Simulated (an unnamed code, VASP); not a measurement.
**One calculation of MoS2, two programs**

Contents of INCAR:

```
ALGO = Normal
DIPOL = 0.5 0.5 0.649
EDIFF = 1E-6
ENCUT = 400
GGA = PS
GGA_COMPAT = F
IDIPOL = 3
ISIF = 2
ISMEAR = 0
IVDW = 12
LASPH = T
LCHARG = T
LDIPOL = T
LELF = T
LREAL = F
LVACPOTAV = T
LVHAR = T
LWAVE = F
NBANDS = 20
NELM = 120
NELMDL = -8
PREC = Accurate
SIGMA = 0.04
```

Contents of KPOINTS:

```
k-points
0
Gamma
  12 12 1
```

File POSCAR:

```
MoS2
1.0
    3.1168850776      0.0000000000      0.0000000000
   -1.5584425388      2.6993016579      0.0000000000
    0.0000000000      0.0000000000     25.0498154914
S Mo
2 1
Direct
    0.3333333333      0.6666666667      0.5856054501
    0.3333333333      0.6666666667      0.7117920262
    1.0000000000      0.0000000000      0.6496031315
```

Input for the unnamed code:

```yaml
crystal:
  lattice:
    - [3.1168850776, 0.0, 0.0]
    - [-1.5584425388, 2.6993016579, 0.0]
    - [0.0, 0.0, 25.0498154914]
  atoms:
    - { symbol: S, position: [0.3333333333, 0.6666666667, 0.5856054501] }
    - { symbol: Mo, position: [1.0, 0.0, 0.6496031315] }
    - { symbol: S, position: [0.3333333333, 0.6666666667, 0.7117920262] }
basis:
  ecutwfc: 420
kpoints:
  mp_grid: { grid: [12, 12, 1] }
hamiltonian:
  xc: pbesol
  dispersion: d3bj
  pseudopotentials: { kind: paw, paw: { folder: soft_1 } }
scf:
  occupations: { method: gaussian, width: 0.04 }
  n_extra_bands: 7
  max_iter: 160
output:
  forces: true
  eigenvalues: true
  write_density: true
  write_potential: true
  elf: true
  volumetric_format: npy
efield:
  axis: 3
  dipole_correction: true
```

Alike in both runs: task single point; functional PBEsol; dispersion D3(BJ); k mesh 12 × 12 × 1; occupations gaussian, width 0.04 eV; no spin polarisation.

|  | VASP | unnamed code |
| --- | --- | --- |
| version | VASP 6.6.1 | unnamed code |
| potentials or method | VASP PAW PBE potentials, release 64 (S, Mo_sv), cutoff 400 eV | scalar-relativistic, plane waves, PAW |
| valence electrons in the cell | 26 | 26 |

VASP gave:

```
gap on the k mesh at the Fermi level (eV) : 1.85
least direct gap on the mesh (eV)         : 1.93
rms of the force components (eV/Å)        : 0.320
```

Question: Which values does the unnamed code return?

Answer: gap on the k mesh at the Fermi level (eV): 1.85; least direct gap on the mesh (eV): 1.92; rms of the force components (eV/Å): 0.320.

VASP's potentials were made for PBE, not for PBEsol, and the unnamed code warns of the same on its side.

Run times:

|  | unnamed code | VASP |
| --- | --- | --- |
| wall time | 5.9 s | not given |
| run on | 2 threads | 1 core |
| processor | Intel Xeon Platinum 8375C (Ice Lake) | Intel Xeon 6975P-C |
| launch command | `dft run input.yaml --threads 2 --pin off --max-ram 5120MiB --backend cpu --events-out ev --progress --plain --runs-dir out` | `mpirun -np 1 vasp_std > vasp.out` |

Each time is that of a single run on a shared host, so it is rough. A run may also have computed things that aren't shown. The unnamed code was a development build. These times show the scale of the cost.
